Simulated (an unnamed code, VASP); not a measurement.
PtS2: VASP beside the unnamed code

Contents of INCAR:

```
SYSTEM = PtS2
  PREC = Accurate
  ENCUT = 520
  EDIFF = 1E-6
  ISMEAR = 0
  SIGMA = 0.05
  LREAL = .FALSE.
  LASPH = .TRUE.
  NELM = 100
  ALGO = Normal
  ISIF = 2
  LWAVE = .FALSE.
  LCHARG = .FALSE.
  GGA = PE
  NBANDS = 18
```

KPOINTS

```
Automatic mesh
0
G
  12 12 8
  0 0 0
```

Contents of POSCAR:

```
PtS2
1.0
    3.5571242497      0.0000000000      0.0000000000
   -1.7785621249      3.0805599647      0.0000000000
    0.0000000000      0.0000000000      5.1341844840
Pt S
1 2
Direct
    0.0000000000      0.0000000000      0.0415344440
    0.3333333333      0.6666666667      0.2351873437
    0.6666666667      0.3333333333      0.7232782123
```

Input for the unnamed code:

```yaml
crystal:
  lattice:
    - [3.5571242497, 0.0, 0.0]
    - [-1.7785621249, 3.0805599647, 0.0]
    - [0.0, 0.0, 5.134184484]
  atoms:
    - { symbol: Pt, position: [0.0, 0.0, 0.041534444] }
    - { symbol: S, position: [0.3333333333, 0.6666666667, 0.2351873437] }
    - { symbol: S, position: [0.6666666667, 0.3333333333, 0.7232782123] }
basis:
  ecutwfc: 420
kpoints:
  mp_grid: { grid: [12, 12, 8] }
hamiltonian:
  xc: pbe
scf:
  occupations: { method: gaussian, width: 0.05 }
output:
  forces: true
  stress: true
  eigenvalues: true
```

Alike in both runs: task single point; functional PBE; k mesh 12 × 12 × 8; occupations gaussian, width 0.05 eV; no spin polarisation.

|  | VASP | unnamed code |
| --- | --- | --- |
| version | VASP 6.6.1 | unnamed code |
| potentials or method | VASP PAW PBE potentials, release 64 (Pt, S) | scalar-relativistic, plane waves, PAW |
| plane-wave cutoff (eV) | 520 | 420 |
| valence electrons in the cell | 22 | 30 |

|  | VASP | unnamed code | unnamed code less VASP |
| --- | --- | --- | --- |
| gap on the k mesh at the Fermi level (eV) | none | none | - |
| pressure (GPa) | 0.9 | 1.3 | +0.37 |
| traceless stress, the component that is largest in VASP (GPa) | -4.86 | -4.99 | -0.125 |
| rms of the force components (eV/Å) | 1.968 | 1.966 | -0.0016 |

Atom by atom the forces differ by 0.014 eV/Å (rms over components). A gap of «none» marks a metal or a gap that the smearing closes. The functional is the same, so the differences come from potentials, cutoffs and numerics. VASP's potentials hold 22 valence electrons a cell and the unnamed code's 30, so a difference there can come from the potentials and not from the codes.

Neither program's run includes spin-orbit coupling.

How long it took:

- unnamed code: 25 s of wall time on 1 thread (processor not recorded), started by `dft run input.yaml --threads 1 --pin off --max-ram 1331MiB --backend cpu --events-out ev --progress --plain --runs-dir out`.

Each run was timed once on a shared host, so it is rough. A run may also have computed things that aren't shown. The unnamed code was a development build.
